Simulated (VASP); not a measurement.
# MgCd2S3 (P6/mmm) in VASP: a series of runs, part 2 of 2

VASP 6.6.1.

### Step 4. Single point, PBE

This run uses another cell than the first one, of 25.17 Å³/atom.

Contents of INCAR:

```
SYSTEM = MgCd2S3
PREC = Accurate
ENCUT = 600
EDIFF = 1E-6
ISMEAR = 0
SIGMA = 0.15
LREAL = .False.
LASPH = .True.
NELM = 120
ALGO = Normal
ISIF = 2
LWAVE = .False.
LCHARG = .False.
GGA = PE
NBANDS = 31
GGA_COMPAT = .False.
```

Contents of KPOINTS:

```
Automatic mesh
0
Gamma
  2 2 3
  0 0 0
```

Contents of POSCAR:

```
MgCd2S3
1.0
    7.3577627780      0.0000000033      0.0000000000
   -3.6788813919      6.3720094791      0.0000000000
    0.0000000000      0.0000000000      3.2212408586
Mg Cd S
1 2 3
Direct
    0.0000000000      0.0000000000      0.5000000000
    0.3333333333      0.6666666667      0.5000000000
    0.6666666667      0.3333333333      0.5000000000
    0.0000000000      0.5000000000      0.0000000000
    0.5000000000      0.0000000000      0.0000000000
    0.5000000000      0.5000000000      0.0000000000
```

Potentials or basis: VASP PAW PBE potentials, release 64 (Mg, Cd, S).

The run is started by

```sh
$ cat potpaw_PBE.64/Mg/POTCAR potpaw_PBE.64/Cd/POTCAR potpaw_PBE.64/S/POTCAR > POTCAR
$ mpirun -np 1 vasp_std > vasp.out
```

OUTCAR:

```text
SYSTEM = MgCd2S3
   PREC = Accurate
   ENCUT = 600
   EDIFF = 1E-6
   ISMEAR = 0
   LREAL = .False.
   LASPH = .True.
   NELM = 120
   ISIF = 2
   GGA = PE

 ion  position               nearest neighbor table
   1  0.000  0.000  0.500-
   2  0.333  0.667  0.500-   4 2.67   4 2.67   5 2.67   5 2.67   6 2.67   6 2.67
   3  0.667  0.333  0.500-   4 2.67   4 2.67   5 2.67   5 2.67   6 2.67   6 2.67
   4  0.000  0.500  0.000-   2 2.67   3 2.67   2 2.67   3 2.67
   5  0.500  0.000  0.000-   2 2.67   3 2.67   2 2.67   3 2.67
   6  0.500  0.500  0.000-   2 2.67   3 2.67   2 2.67   3 2.67

  LATTYP: Found a hexagonal cell.
 ALAT       =     7.3577627780
 C/A-ratio  =     0.4378016737

  Lattice vectors:

 A1 = (   7.3577627780,   0.0000000033,   0.0000000000)
 A2 = (  -3.6788813919,   6.3720094791,   0.0000000000)
 A3 = (   0.0000000000,   0.0000000000,   3.2212408586)

Analysis of symmetry for initial positions (statically):
=====================================================================
 Subroutine PRICEL returns:
 Original cell was already a primitive cell.

 Routine SETGRP: Setting up the symmetry group for a
 hexagonal supercell.

 Subroutine GETGRP returns: Found 24 space group operations
 (whereof 24 operations were pure point group operations)
 out of a pool of 24 trial point group operations.

The static configuration has the point symmetry D_6h.

Analysis of symmetry for dynamics (positions and initial velocities):
=====================================================================
 Subroutine PRICEL returns:
 Original cell was already a primitive cell.

 Routine SETGRP: Setting up the symmetry group for a
 hexagonal supercell.

 Subroutine GETGRP returns: Found 24 space group operations
 (whereof 24 operations were pure point group operations)
 out of a pool of 24 trial point group operations.

The dynamic configuration has the point symmetry D_6h.

 Subroutine INISYM returns: Found 24 space group operations
 (whereof 24 operations are pure point group operations),
[... 106 lines left out ...]
  Thomas-Fermi vector in A             =   2.221395
   LORBIT       =      0    0 simple, 1 ext, 2 COOP (PROOUT), +10 PAW based schemes
   GGA     = PE    functional components
   LHFCALC =     F    Hartree Fock is set to
   AEXX    =    0.0000 exact exchange contribution
   IVDW    =     0    specifies the selected vdW correction
   LEPSILON=     F    determine dielectric tensor
   LRPA    =     F    only Hartree local field effects (RPA)
 non-spin polarized calculation
 Gauss-broadening in eV      SIGMA  =   0.15
  energy-cutoff  :      600.00
  volume of cell :      151.02
 maximum number of plane-waves:      5059
 NGX is ok and might be reduce to    60
   NGX = 29   NGY = 29   NGZ = 13

 number of electron      44.0000006 magnetization

 Free energy of the ion-electron system (eV)
  ---------------------------------------------------
  ext. energy  EPLUGINS =         0.00000000
  ---------------------------------------------------
  free energy    TOTEN  =       -14.95758482 eV

  energy without entropy =      -14.91457788  energy(sigma->0) =      -14.93608135

 E-fermi :   2.2642     XC(G=0):  -8.9438

 val. band max:        1.9657199905   @ k =   0.5000   0.0000   0.0000
 cond. band min:       2.2859669096   @ k =   0.5000   0.0000   0.0000
 fundamental gap:      0.3202469191
 Fermi energy:         2.2642376262

 k-point     1 :       0.0000    0.0000    0.0000
  band No.  band energies     occupation
      1     -11.1009      2.00000
      2     -10.3113      2.00000
      3     -10.3113      2.00000
      4      -6.8329      2.00000
      5      -6.6371      2.00000
      6      -6.3002      2.00000
[... 125 lines left out ...]
     30       7.5115      0.00000
     31       8.9182      0.00000

------------------------ aborting loop because EDIFF is reached ----------------------------------------

  FORCE on cell =-STRESS in cart. coord.  units (eV):
  Direction    XX          YY          ZZ          XY          YZ          ZX
  --------------------------------------------------------------------------------------
  -------------------------------------------------------------------------------------
  Total        0.5466486      0.5466486      0.5803803     -0.0000000      0.0000000      0.0000000
  in kB        5.7992715      5.7992715      6.1571231     -0.0000000      0.0000000      0.0000000
  external PRESSURE =       5.9185554 kB  Pullay stress =       0.0000000 kB

 VOLUME and BASIS-vectors are now :
 -----------------------------------------------------------------------------
  energy-cutoff  :      600.00
  volume of cell :      151.02
      direct lattice vectors                 reciprocal lattice vectors
     7.357762778  0.000000003  0.000000000     0.135910878  0.078468182  0.000000000
    -3.678881392  6.372009479  0.000000000    -0.000000000  0.156936364  0.000000000
     0.000000000  0.000000000  3.221240859     0.000000000  0.000000000  0.310439375

 POSITION                                       TOTAL-FORCE (eV/Angst)
 -----------------------------------------------------------------------------------
      0.00000      0.00000      1.61062         0.000000      0.000000      0.000000
     -0.00000      4.24801      1.61062         0.000000      0.000000      0.000000
      3.67888      2.12400      1.61062        -0.000000     -0.000000      0.000000
     -1.83944      3.18600      0.00000         0.000000      0.000000      0.000000
      3.67888      0.00000      0.00000         0.000000      0.000000      0.000000
      1.83944      3.18600      0.00000         0.000000      0.000000      0.000000
 -----------------------------------------------------------------------------------
    total drift:                                0.000000      0.000000     -0.000000

  FREE ENERGIE OF THE ION-ELECTRON SYSTEM (eV)
  ---------------------------------------------------
  free  energy   TOTEN  =       -14.9575848163 eV

  energy  without entropy=      -14.9145778821  energy(sigma->0) =      -14.93608135
```

OSZICAR:

```text
N       E                     dE             d eps       ncg     rms          rms(c)
DAV:   1     0.292957143844E+03    0.29296E+03   -0.21524E+04   248   0.140E+03
DAV:   2     0.365661766602E+01   -0.28930E+03   -0.27503E+03   283   0.302E+02
DAV:   3    -0.170587758766E+02   -0.20715E+02   -0.20373E+02   276   0.790E+01
DAV:   4    -0.173534024977E+02   -0.29463E+00   -0.29385E+00   304   0.917E+00
DAV:   5    -0.173593113582E+02   -0.59089E-02   -0.59075E-02   276   0.126E+00    0.131E+01
DAV:   6    -0.150470191481E+02    0.23123E+01   -0.90013E+00   315   0.171E+01    0.103E+01
DAV:   7    -0.149906632924E+02    0.56356E-01   -0.68831E-01   262   0.442E+00    0.641E+00
DAV:   8    -0.149573752608E+02    0.33288E-01   -0.10166E-01   290   0.198E+00    0.488E-01
DAV:   9    -0.149571928555E+02    0.18241E-03   -0.75512E-03   290   0.504E-01    0.208E-01
DAV:  10    -0.149576082280E+02   -0.41537E-03   -0.16163E-03   283   0.236E-01    0.110E-01
DAV:  11    -0.149575841422E+02    0.24086E-04   -0.99697E-05   290   0.837E-02    0.537E-02
DAV:  12    -0.149575849402E+02   -0.79801E-06   -0.53519E-05   283   0.413E-02    0.869E-03
DAV:  13    -0.149575848163E+02    0.12391E-06   -0.37204E-06   282   0.915E-03
   1 F= -.14957585E+02 E0= -.14936081E+02  d E =-.430069E-01
```

It took 24 s on 1 thread of Intel Xeon (Emerald Rapids), shared host; peak memory 0.3 GiB.

Results:

| Property | Result |
| --- | --- |
| Free energy | -14.9576 eV |
| Pressure | 0.6 GPa |
| Band gap on the k mesh | zero (bands 22 and 23 overlap by 1.04 eV) |

Caveat: the k points lie up to 0.65 Å⁻¹ apart, too coarse for converged energies and pressures of a metal.

### Step 5. The runs side by side

```csv
task,cell,k mesh,gap on the mesh (eV),pressure (GPa)
single point,"a = 5.309, b = 5.309, c = 8.950 Å, angles 90.0, 90.0, 120.0°, 6 atoms, atomic positions A",3 × 3 × 2,none,-0.1
relaxation of cell and atoms,"relaxed from a = 6.142, b = 6.142, c = 4.080 Å, angles 90.0, 90.0, 120.0°, 6 atoms, atomic positions B",2 × 2 × 3,none,0.2
single point,"a = 7.358, b = 7.358, c = 3.221 Å, angles 90.0, 90.0, 120.0°, 6 atoms, atomic positions B",2 × 2 × 3,none,0.6
```

Alike in all rows: level PBE; potentials or basis VASP PAW PBE potentials, release 64 (Mg, Cd, S); no spin polarisation; cutoff (eV) 600; smearing gaussian 0.15 eV.

Caveats: all runs use coarse meshes; the volume moved by over 15 % at a fixed basis, so the end points are rough (at least some runs).

Total energies depend on the potentials used, so only differences within one code and one set of settings carry meaning.

The gap in the log of VASP goes by the Fermi energy; the results here count the filled bands.